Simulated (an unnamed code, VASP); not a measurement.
# TiBeH2 in VASP and in the unnamed code

Contents of INCAR:

```
SYSTEM = TiBeH2
PREC = Accurate
ENCUT = 520
EDIFF = 1E-7
ISMEAR = 0
SIGMA = 0.1
LREAL = .FALSE.
LASPH = .TRUE.
NELM = 60
ALGO = Normal
ISIF = 2
LWAVE = .FALSE.
LCHARG = .FALSE.
GGA = PE
NBANDS = 26
```

The input KPOINTS:

```
Automatic mesh
0
G
  6 4 4
  0 0 0
```

File POSCAR:

```
TiBeH2
1.0
    2.7902505363      0.0000000000      0.0000000000
    0.0000000000      3.8471506395      0.0000000000
    0.0000000000      0.0000000000      5.5140606426
Ti Be H
2 2 4
Direct
    0.0610203993      0.5000000000      0.0000000000
    0.9389796007      0.5000000000      0.5000000000
    0.5000000000      0.0176197220      0.7500000000
    0.5000000000      0.9823802780      0.2500000000
    0.5000000000      0.3787631108      0.2500000000
    0.5000000000      0.6212368892      0.7500000000
    0.1502828005      0.0000000000      0.0000000000
    0.8497171995      0.0000000000      0.5000000000
```

Input for the unnamed code:

```yaml
crystal:
  lattice:
    - [2.7902505363, 0.0, 0.0]
    - [0.0, 3.8471506395, 0.0]
    - [0.0, 0.0, 5.5140606426]
  atoms:
    - { symbol: Ti, position: [0.0610203993, 0.5, 0.0] }
    - { symbol: Ti, position: [0.9389796007, 0.5, 0.5] }
    - { symbol: Be, position: [0.5, 0.017619722, 0.75] }
    - { symbol: Be, position: [0.5, 0.982380278, 0.25] }
    - { symbol: H, position: [0.5, 0.3787631108, 0.25] }
    - { symbol: H, position: [0.5, 0.6212368892, 0.75] }
    - { symbol: H, position: [0.1502828005, 0.0, 0.0] }
    - { symbol: H, position: [0.8497171995, 0.0, 0.5] }
basis:
  ecutwfc: 420
kpoints:
  mp_grid: { grid: [6, 4, 4] }
hamiltonian:
  xc: pbe
scf:
  occupations: { method: gaussian, width: 0.1 }
  lower_state_search: "off"
output:
  forces: true
  stress: true
  eigenvalues: true
```

Change from the starting cell: the structure that the rattled cell fell into.

Alike in both runs: task single point; functional PBE; k mesh 6 × 4 × 4; occupations gaussian, width 0.1 eV; no spin polarisation.

```csv
,VASP,unnamed code
version,VASP 6.6.1,unnamed code
potentials or method,"VASP PAW PBE potentials, release 64 (Ti_sv, Be, H), cutoff 520 eV","scalar-relativistic, plane waves, PAW"
valence electrons in the cell,32,32
```

The unnamed code gave:

```
gap on the k mesh at the Fermi level (eV)                     : none
pressure (GPa)                                                : 0.1
traceless stress, the component that is largest in VASP (GPa) : -0.70
rms of the force components (eV/Å)                            : 0.026
```

Problem. What did VASP give for the same quantities?

Solution. gap on the k mesh at the Fermi level (eV): none; pressure (GPa): 0.0; traceless stress, the component that is largest in VASP (GPa): -0.66; rms of the force components (eV/Å): 0.029.

Atom by atom the forces differ by 0.003 eV/Å (rms over components). A gap of «none» marks a metal or a gap that the smearing closes.

The k mesh is coarse, so the values compare programs but aren't converged.

Cost of the runs:

|  | VASP | unnamed code |
| --- | --- | --- |
| wall time | not given | 2.8 s |
| run on | 1 core | 1 thread |
| processor | Intel Xeon Platinum 8259CL (Skylake/Cascade Lake) | Intel Xeon Platinum 8488C (Sapphire Rapids) |
| launch command | `mpirun -np 1 vasp_std > vasp.out` | `dft run input.yaml --threads 1 --pin off --max-ram 2048MiB --backend cpu --events-out ev --progress --plain --runs-dir out` |

Each time is that of a single run on a shared host, so it is rough. A time includes anything else that the run computed. The unnamed code was a development build. These times show the scale of the cost.
